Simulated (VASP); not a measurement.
Runs of VASP 6.6.1 on GaH3. The structure is that of space group Pm-3m (No. 221), or close to it. The cells are those of the table. 

| task | cell | k mesh | cutoff (eV) | gap on the mesh (eV) | pressure (GPa) | relaxed volume (Å³/atom) |
| --- | --- | --- | --- | --- | --- | --- |
| single point | a = 3.016 Å, 4 atoms | 16 × 16 × 16 | 520 | none | -0.3 | - |
| relaxation of cell and atoms | relaxed from a = 3.270 Å, 4 atoms | 6 × 6 × 6 | 600 | none | 0.0 | 6.89 |
| relaxation of cell and atoms | relaxed from a = 3.023 Å, 4 atoms | 16 × 16 × 16 | 600 | none | -0.2 | 6.89 |
| single point | a = 3.023 Å, 4 atoms | 6 × 6 × 6 | 520 | none | (a) | - |

Alike in all rows: level PBE; potentials or basis VASP PAW PBE potentials, release 64 (Ga_d, H); no spin polarisation; smearing gaussian 0.1 eV.

Task: Fill in the values left out.

Result: (a) -0.4.

Caveats: the volume moved by over 15 % at a fixed basis, so the end points are rough (at least some runs).

A k mesh can miss the band edges, and the runs leave out spin-orbit coupling on Ga.

A gap of «none» marks levels without a gap at the run's occupations.

Wall times with 4 atoms in the input: PBE single point (2 runs), 11 to 50 s each; PBE cell relaxation (2 runs), 37 to 71 s each. They ran on one MPI rank of AMD EPYC 7R43 (Zen 3). Launch command: `mpirun -np 1 vasp_std > vasp.out`. Each time covers all that its run computed. The hosts were shared with other jobs.
